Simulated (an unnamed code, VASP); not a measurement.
# Two plane-wave programs on P

File INCAR:

```
  PREC = Accurate
  ENCUT = 600
  EDIFF = 1E-7
  ISMEAR = 0
  SIGMA = 0.1
  LREAL = F
  LASPH = T
  NELM = 100
  ALGO = Normal
  ISIF = 3
  LWAVE = F
  LCHARG = F
  GGA = PE
  IBRION = 2
  NSW = 90
  EDIFFG = -0.04
```

Contents of KPOINTS:

```
Automatic mesh
0
Gamma
  6 6 6
```

File POSCAR:

```
P
1.0
    1.7739628200     -4.0987675200      0.0000000000
    1.7739628200      4.0987675200      0.0000000000
    0.0000000000      0.0000000000      3.1431822600
P
3
Direct
    0.6780484600      0.3219515400      0.5000000000
    0.3219515400      0.6780484600      0.5000000000
    0.5000000000      0.5000000000      0.0000000000
```

Input for the unnamed code:

```yaml
crystal:
  lattice:
    - [1.77396282, -4.09876752, 0.0]
    - [1.77396282, 4.09876752, 0.0]
    - [0.0, 0.0, 3.14318226]
  atoms:
    - { symbol: P, position: [0.67804846, 0.32195154, 0.5] }
    - { symbol: P, position: [0.32195154, 0.67804846, 0.5] }
    - { symbol: P, position: [0.5, 0.5, 0.0] }
basis:
  ecutwfc: 420
kpoints:
  mp_grid: { grid: [6, 6, 6] }
hamiltonian:
  xc: pbe
scf:
  occupations: { method: gaussian, width: 0.1 }
  lower_state_search: "off"
output:
  forces: true
  stress: true
  eigenvalues: true
relax:
  adjacent_minimum: "off"
  f_tol: 0.04
  max_steps: 70
  cell: { stress_tol: 0.4 }
```

Alike in both runs: task relaxation of cell and atoms; functional PBE; k mesh 6 × 6 × 6; occupations gaussian, width 0.1 eV; no spin polarisation.

```csv
,VASP,unnamed code
version,VASP 6.6.1,unnamed code
potentials or method,"VASP PAW PBE potentials, release 64 (P), cutoff 600 eV","scalar-relativistic, plane waves, PAW"
valence electrons in the cell,15,15
```

|  | VASP | unnamed code | unnamed code less VASP |
| --- | --- | --- | --- |
| gap on the k mesh at the Fermi level, each at its own relaxed structure (eV) | none | none | - |
| relaxed volume (Å³/atom) | 18.48 | 18.45 | -0.030 |
| relaxed length of the cell vector where the two differ most in proportion (Å) | 3.713 | 3.703 | -0.0102 |

A gap of «none» marks a metal or a gap that the smearing closes.

Noted on VASP's run: the volume moved by over 15 %.

Run times:

- unnamed code: 63 s of wall time on 1 thread of an Intel Xeon at 2.5 GHz (Skylake/Cascade Lake), started by `dft run input.yaml --threads 1 --pin off --max-ram 2560MiB --backend cpu --events-out ev --progress --plain --runs-dir out`.

Each time is that of a single run on a shared host, so it is rough. The unnamed code's time covers its whole relaxation, of 13 steps. The unnamed code was a development build. These times show the scale of the cost.
